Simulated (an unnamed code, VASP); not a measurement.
**HgTe in VASP and in the unnamed code**

```
CELL_PARAMETERS angstrom
0.00000 3.28998 3.28998
3.28998 0.00000 3.28998
3.28998 3.28998 0.00000
ATOMIC_POSITIONS crystal
Hg 0.00000 0.00000 0.00000
Te 0.25000 0.25000 0.25000
```

Alike in both runs: task single point; functional PBEsol; k mesh 6 × 6 × 6; occupations gaussian, width 0.1 eV; no spin polarisation.

|  | VASP | unnamed code |
| --- | --- | --- |
| version | VASP 6.6.1 | unnamed code |
| potentials or method | VASP PAW PBE potentials, release 64 (Hg, Te) | scalar-relativistic, plane waves, PAW |
| plane-wave cutoff (eV) | 500 | 420 |
| valence electrons in the cell | 18 | 36 |

|  | VASP | unnamed code | unnamed code less VASP |
| --- | --- | --- | --- |
| gap on the k mesh at the Fermi level (eV) | none | none | - |
| pressure (GPa) | -1.1 | -1.2 | -0.10 |

VASP's potentials were made for PBE, not for PBEsol. A gap of «none» marks a metal or a gap that the smearing closes. VASP's potentials hold 18 valence electrons a cell and the unnamed code's 36, so a difference there can come from the potentials and not from the codes.

Neither program's run includes spin-orbit coupling.

Run times:

- unnamed code: 2.2 s of wall time on 1 thread of an Intel Xeon Platinum 8488C (Sapphire Rapids), started by `dft run input.yaml --threads 1 --pin off --max-ram 2560MiB --backend cpu --events-out ev --progress --plain --runs-dir out`.

Each run was timed once on a shared host, so it is rough. A time includes anything else that the run computed. The unnamed code was a development build.
